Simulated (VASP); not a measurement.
# Cu (Fm-3m) in VASP: single point with LDA

Aim: the single point of Cu with LDA.

All numbers are computed with VASP 6.6.1; they aren't measurements. Logs are shortened: lines on timing, memory, paths and dates and some standing lists are left out, and cuts for length are marked.

### Step 1. The cell of the first run

Symmetry: Fm-3m, No. 225, cubic system. The conventional cell has a = 3.518 Å, b = 3.518 Å, c = 3.518 Å, α = 90.00°, β = 90.00°, γ = 90.00°. Within 3.3 Å of Cu (site symmetry m-3m) lie 12 Cu at 2.49 Å.

### Step 2. Single point, LDA

File INCAR:

```
SYSTEM = Cu
PREC = Accurate
ENCUT = 600
EDIFF = 1E-6
ISMEAR = 0
SIGMA = 0.1
LREAL = .FALSE.
LASPH = .TRUE.
NELM = 120
ALGO = Normal
ISIF = 2
LWAVE = .FALSE.
LCHARG = .FALSE.
NBANDS = 12
GGA_COMPAT = .FALSE.
```

File KPOINTS:

```
Automatic mesh
0
G
  20 20 20
  0 0 0
```

File POSCAR:

```
Cu
1.0
    0.0000000000      1.7589678506      1.7589678506
    1.7589678506      0.0000000000      1.7589678506
    1.7589678506      1.7589678506      0.0000000000
Cu
1
Direct
    0.0000000000      0.0000000000      0.0000000000
```

Potentials or basis: VASP PAW LDA potentials, release 64 (Cu).

On the command line:

```console
$ cat potpaw_LDA.64/Cu/POTCAR > POTCAR
$ mpirun -np 1 vasp_std > vasp.out
```

OUTCAR:

```text
SYSTEM = Cu
   PREC = Accurate
   ENCUT = 600
   EDIFF = 1E-6
   ISMEAR = 0
   LREAL = .FALSE.
   LASPH = .TRUE.
   NELM = 120
   ISIF = 2

 ion  position               nearest neighbor table
   1  0.000  0.000  0.000-

  LATTYP: Found a face centered cubic cell.
 ALAT       =     3.5179357012

  Lattice vectors:

 A1 = (   0.0000000000,   1.7589678506,   1.7589678506)
 A2 = (   1.7589678506,   0.0000000000,   1.7589678506)
 A3 = (   1.7589678506,   1.7589678506,   0.0000000000)

Analysis of symmetry for initial positions (statically):
=====================================================================
 Subroutine PRICEL returns:
 Original cell was already a primitive cell.

 Routine SETGRP: Setting up the symmetry group for a
 face centered cubic supercell.

 Subroutine GETGRP returns: Found 48 space group operations
 (whereof 48 operations were pure point group operations)
 out of a pool of 48 trial point group operations.

The static configuration has the point symmetry O_h .

Analysis of symmetry for dynamics (positions and initial velocities):
=====================================================================
 Subroutine PRICEL returns:
 Original cell was already a primitive cell.

 Routine SETGRP: Setting up the symmetry group for a
 face centered cubic supercell.

 Subroutine GETGRP returns: Found 48 space group operations
 (whereof 48 operations were pure point group operations)
 out of a pool of 48 trial point group operations.

The dynamic configuration has the point symmetry O_h .

 Subroutine INISYM returns: Found 48 space group operations
 (whereof 48 operations are pure point group operations),
 and found     1 'primitive' translations

----------------------------------------------------------------------------------------

                                     Primitive cell

  volume of cell :      10.8844

  direct lattice vectors                    reciprocal lattice vectors
     0.000000000  1.758967851  1.758967851    -0.284257612  0.284257612  0.284257612
     1.758967851  0.000000000  1.758967851     0.284257612 -0.284257612  0.284257612
     1.758967851  1.758967851  0.000000000     0.284257612  0.284257612 -0.284257612

  length of vectors
     2.487556190  2.487556190  2.487556190     0.492348626  0.492348626  0.492348626

  position of ions in fractional coordinates (direct lattice)
     0.000000000  0.000000000  0.000000000

  ion indices of the primitive-cell ions
   primitive index   ion index
                 1           1

----------------------------------------------------------------------------------------

 KPOINTS: Automatic mesh

Automatic generation of k-mesh.
 Grid dimensions read from file:
 generate k-points for:   20   20   20

 Generating k-lattice:

  Cartesian coordinates                     Fractional coordinates (reciprocal lattice)
    -0.014212881  0.014212881  0.014212881     0.050000000  0.000000000  0.000000000
     0.014212881 -0.014212881  0.014212881     0.000000000  0.050000000  0.000000000
     0.014212881  0.014212881 -0.014212881     0.000000000  0.000000000  0.050000000

  Length of vectors
     0.024617431  0.024617431  0.024617431

  Shift w.r.t. Gamma in fractional coordinates (k-lattice)
     0.000000000  0.000000000  0.000000000

 Subroutine IBZKPT returns following result:
 ===========================================

 Found    256 irreducible k-points:

 Following reciprocal coordinates:
            Coordinates               Weight
  0.000000  0.000000  0.000000      1.000000
  0.050000  0.000000  0.000000      8.000000
  0.100000  0.000000  0.000000      8.000000
  0.150000  0.000000  0.000000      8.000000
  0.200000  0.000000  0.000000      8.000000
  0.250000  0.000000  0.000000      8.000000
[... 16 lines left out ...]
 -0.400000  0.050000  0.000000     24.000000
 -0.350000  0.050000  0.000000     24.000000
 [... further k-points ...]
   k-points           NKPTS =    256   k-points in BZ     NKDIM =    256   number of bands    NBANDS=     12
   number of dos      NEDOS =    301   number of ions     NIONS =      1
   total plane-waves  NPLWV =   8000
   dimension x,y,z NGX =    20 NGY =   20 NGZ =   20
   dimension x,y,z NGXF=    40 NGYF=   40 NGZF=   40
   ions per type =               1
   NGX,Y,Z   is equivalent  to a cutoff of  13.37, 13.37, 13.37 a.u.
   NGXF,Y,Z  is equivalent  to a cutoff of  26.73, 26.73, 26.73 a.u.
 SYSTEM =  Cu
   PREC   = accura    normal or accurate (medium, high low for compatibility)
   ISTART =      0    job   : 0-new  1-cont  2-samecut
   ICHARG =      2    charge: 1-file 2-atom 10-const
   ISPIN  =      1    spin polarized calculation?
   LNONCOLLINEAR =      F non collinear calculations
   LSORBIT =      F    spin-orbit coupling
   LASPH  =      T    aspherical Exc in radial PAW
   ENCUT  =  600.0 eV  44.10 Ry    6.64 a.u.   4.97  4.97  4.97*2*pi/ulx,y,z
   NELM   =    120;   NELMIN=  2; NELMDL= -5     # of ELM steps
   EDIFF  = 0.1E-05   stopping-criterion for ELM
   LREAL  =      F    real-space projection
[... 7 lines left out ...]
   TEBEG  =    0.0;   TEEND  =   0.0 temperature during run
   PSTRESS=    0.0 pullay stress
   NELECT =      11.0000    total number of electrons
   NUPDOWN=      -1.0000    fix difference up-down
   EMIN   =  10.00;   EMAX   =-10.00  energy-range for DOS
   EFERMI =   0.00;   METHOD = LEGACY
   ISMEAR =     0;   SIGMA  =   0.10  broadening in eV -4-tet -1-fermi 0-gaus
   EFERMI_NEDOS =   21; number of points for ismear=-14 and -15
   IALGO  =     38    algorithm
   IMIX   =      4    mixing-type and parameters
     AMIX     =   0.40;   BMIX     =  1.00
     AMIX_MAG =   1.60;   BMIX_MAG =  1.00
  volume/ion in A,a.u.               =      10.88        73.45
  Fermi-wavevector in a.u.,A,eV,Ry     =   1.642875  3.104583 36.722640  2.699038
  Thomas-Fermi vector in A             =   2.733104
   LORBIT       =      0    0 simple, 1 ext, 2 COOP (PROOUT), +10 PAW based schemes
   GGA     = CA    functional components
   LHFCALC =     F    Hartree Fock is set to
   AEXX    =    0.0000 exact exchange contribution
   IVDW    =     0    specifies the selected vdW correction
   LEPSILON=     F    determine dielectric tensor
   LRPA    =     F    only Hartree local field effects (RPA)
 non-spin polarized calculation
 Gauss-broadening in eV      SIGMA  =   0.10
  energy-cutoff  :      600.00
  volume of cell :       10.88
 maximum number of plane-waves:       380
   NGX =  9   NGY =  9   NGZ =  9

 number of electron      10.9999998 magnetization

 Free energy of the ion-electron system (eV)
  ---------------------------------------------------
  ext. energy  EPLUGINS =         0.00000000
  ---------------------------------------------------
  free energy    TOTEN  =        -4.70904734 eV

  energy without entropy =       -4.70779778  energy(sigma->0) =       -4.70842256

 E-fermi :   8.3825     XC(G=0): -13.5866

 val. band max:        8.3262964054   @ k =   0.4500   0.3000   0.0000
 cond. band min:       8.3932715900   @ k =   0.5000   0.2500   0.1000
 fundamental gap:      0.0669751847
 Fermi energy:         8.3824898591

 k-point     1 :       0.0000    0.0000    0.0000
  band No.  band energies     occupation
      1      -1.5799      2.00000
      2       5.0722      2.00000
      3       5.0722      2.00000
      4       5.0722      2.00000
      5       6.0229      2.00000
      6       6.0229      2.00000
      7      31.7310      0.00000
      8      34.8549      0.00000
      9      34.8549      0.00000
     10      34.8549      0.00000
     11      37.4738      0.00000
     12      37.4738      0.00000

 k-point     2 :       0.0500    0.0000    0.0000
  band No.  band energies     occupation
      1      -1.4832      2.00000
      2       5.0498      2.00000
      3       5.0921      2.00000
      4       5.0921      2.00000
      5       6.0148      2.00000
      6       6.0148      2.00000
      7      31.2995      0.00000
      8      33.5296      0.00000
      9      34.5506      0.00000
     10      34.5506      0.00000
     11      37.9070      0.00000
     12      37.9070      0.00000

 k-point     3 :       0.1000    0.0000    0.0000
  band No.  band energies     occupation
      1      -1.1958      2.00000
      2       4.9877      2.00000
      3       5.1453      2.00000
      4       5.1453      2.00000
      5       5.9963      2.00000
      6       5.9963      2.00000
      7      29.3953      0.00000
      8      32.6808      0.00000
      9      33.9547      0.00000
     10      33.9547      0.00000
     11      38.8481      0.00000
     12      38.8481      0.00000

 k-point     4 :       0.1500    0.0000    0.0000
  band No.  band energies     occupation
      1      -0.7275      2.00000
      2       4.9016      2.00000
      3       5.2112      2.00000
      4       5.2112      2.00000
      5       5.9871      2.00000
      6       5.9871      2.00000
      7      26.7849      0.00000
      8      32.4001      0.00000
      9      33.3551      0.00000
     10      33.3551      0.00000
     11      39.3188      0.00000
     12      39.7141      0.00000

 k-point     5 :       0.2000    0.0000    0.0000
  band No.  band energies     occupation
      1      -0.0979      2.00000
      2       4.8188      2.00000
      3       5.2556      2.00000
      4       5.2556      2.00000
      5       6.0187      2.00000
      6       6.0187      2.00000
      7      24.1236      0.00000
      8      32.1064      0.00000
      9      32.8342      0.00000
     10      32.8342      0.00000
     11      39.3385      0.00000
     12      39.3781      0.00000

 k-point     6 :       0.2500    0.0000    0.0000
  band No.  band energies     occupation
      1       0.6532      2.00000
      2       4.7840      2.00000
      3       5.2520      2.00000
      4       5.2520      2.00000
      5       6.1127      2.00000
      6       6.1127      2.00000
      7      21.5432      0.00000
      8      31.7175      0.00000
      9      32.4114      0.00000
     10      32.4114      0.00000
     11      38.2193      0.00000
     12      38.2193      0.00000

 k-point     7 :       0.3000    0.0000    0.0000
  band No.  band energies     occupation
      1       1.4450      2.00000
      2       4.8762      2.00000
      3       5.2074      2.00000
      4       5.2074      2.00000
      5       6.2546      2.00000
      6       6.2546      2.00000
      7      19.0939      0.00000
      8      31.2755      0.00000
      9      32.0882      0.00000
     10      32.0882      0.00000
     11      37.0571      0.00000
     12      37.0571      0.00000

 k-point     8 :       0.3500    0.0000    0.0000
  band No.  band energies     occupation
      1       2.1300      2.00000
      2       5.1467      2.00000
      3       5.1467      2.00000
      4       5.2238      2.00000
      5       6.4092      2.00000
      6       6.4092      2.00000
      7      16.8213      0.00000
      8      30.8518      0.00000
      9      31.8595      0.00000
     10      31.8595      0.00000
     11      36.0697      0.00000
     12      36.0697      0.00000
[... 166 lines left out ...]
 k-point    20 :       0.4500    0.0500    0.0000
  band No.  band energies     occupation
      1       2.7680      2.00000
      2       5.0235      2.00000
      3       5.0993      2.00000
      4       5.9876      2.00000
      5       6.6474      2.00000
      6       7.1296      2.00000
      7      13.7231      0.00000
      8      29.7997      0.00000
      9      30.4791      0.00000
     10      31.3520      0.00000
     11      35.6508      0.00000
     12      36.1578      0.00000

 k-point    21 :       0.5000    0.0500    0.0000
  band No.  band energies     occupation
      1       2.8558      2.00000
      2       5.0030      2.00000
      3       5.0737      2.00000
      4       6.2394      2.00000
      5       6.6694      2.00000
      6       7.6315      2.00000
      7      12.6640      0.00000
      8      29.5403      0.00000
      9      30.8152      0.00000
     10      30.9891      0.00000
     11      35.5828      0.00000
     12      35.7726      0.00000

 k-point    22 :      -0.4500    0.0500    0.0000
  band No.  band energies     occupation
      1       2.8400      2.00000
      2       5.0120      2.00000
      3       5.0743      2.00000
      4       6.2154      2.00000
      5       6.6269      2.00000
      6       7.5167      2.00000
      7      12.8997      0.00000
      8      29.3090      0.00000
      9      30.9279      0.00000
     10      31.3368      0.00000
     11      35.1912      0.00000
     12      36.0436      0.00000

 k-point    23 :      -0.4000    0.0500    0.0000
  band No.  band energies     occupation
      1       2.7070      2.00000
      2       5.0485      2.00000
      3       5.1016      2.00000
      4       5.8663      2.00000
      5       6.5247      2.00000
      6       7.0155      2.00000
      7      14.2609      0.00000
      8      29.1570      0.00000
      9      31.1227      0.00000
     10      32.0216      0.00000
     11      35.0008      0.00000
     12      36.4419      0.00000

 k-point    24 :      -0.3500    0.0500    0.0000
  band No.  band energies     occupation
      1       2.3702      2.00000
      2       5.1058      2.00000
      3       5.1516      2.00000
      4       5.2914      2.00000
      5       6.3768      2.00000
      6       6.6933      2.00000
      7      16.1737      0.00000
      8      29.1249      0.00000
      9      31.5143      0.00000
     10      32.7977      0.00000
     11      35.0703      0.00000
     12      36.9183      0.00000

 [... further k-points ...]
[... 5 lines left out ...]
  --------------------------------------------------------------------------------------
  -------------------------------------------------------------------------------------
  Total        0.0668363      0.0668363      0.0668363      0.0000000      0.0000000     -0.0000000
  in kB        9.8382893      9.8382893      9.8382893      0.0000000      0.0000000     -0.0000000
  external PRESSURE =       9.8382893 kB  Pullay stress =       0.0000000 kB

 VOLUME and BASIS-vectors are now :
 -----------------------------------------------------------------------------
  energy-cutoff  :      600.00
  volume of cell :       10.88
      direct lattice vectors                 reciprocal lattice vectors
     0.000000000  1.758967851  1.758967851    -0.284257612  0.284257612  0.284257612
     1.758967851  0.000000000  1.758967851     0.284257612 -0.284257612  0.284257612
     1.758967851  1.758967851  0.000000000     0.284257612  0.284257612 -0.284257612

 POSITION                                       TOTAL-FORCE (eV/Angst)
 -----------------------------------------------------------------------------------
      0.00000      0.00000      0.00000         0.000000      0.000000      0.000000
 -----------------------------------------------------------------------------------
    total drift:                                0.000000     -0.000000      0.000000

  FREE ENERGIE OF THE ION-ELECTRON SYSTEM (eV)
  ---------------------------------------------------
  free  energy   TOTEN  =        -4.7090473408 eV

  energy  without entropy=       -4.7077977846  energy(sigma->0) =       -4.70842256
```

It took 27 s on 1 thread of Intel Xeon (Emerald Rapids), shared host; peak memory 0.15 GiB.

What came out:

```
Free energy            : -4.7090 eV
Pressure               : 1.0 GPa
Band gap on the k mesh : zero (an odd number of electrons rules out a gap without spin polarisation)
```

Levels at points of the mesh, in eV from the Fermi level:
| k point | band 3 | band 4 | band 5 | band 6 | band 7 | band 8 | band 9 | band 10 |
| --- | --- | --- | --- | --- | --- | --- | --- | --- |
| (0.00, 0.00, 0.00) | -3.31 | -3.31 | -2.36 | -2.36 | 23.35 | 26.47 | 26.47 | 26.47 |
| (0.50, 0.00, 0.00) | -3.34 | -1.72 | -1.72 | -1.20 | 4.18 | 21.83 | 23.23 | 23.23 |
| (0.50, 0.50, 0.00) | -1.73 | -1.56 | -1.56 | 1.45 | 7.73 | 13.67 | 13.67 | 18.52 |

The gap in the log of VASP goes by the Fermi energy; the results here count the filled bands.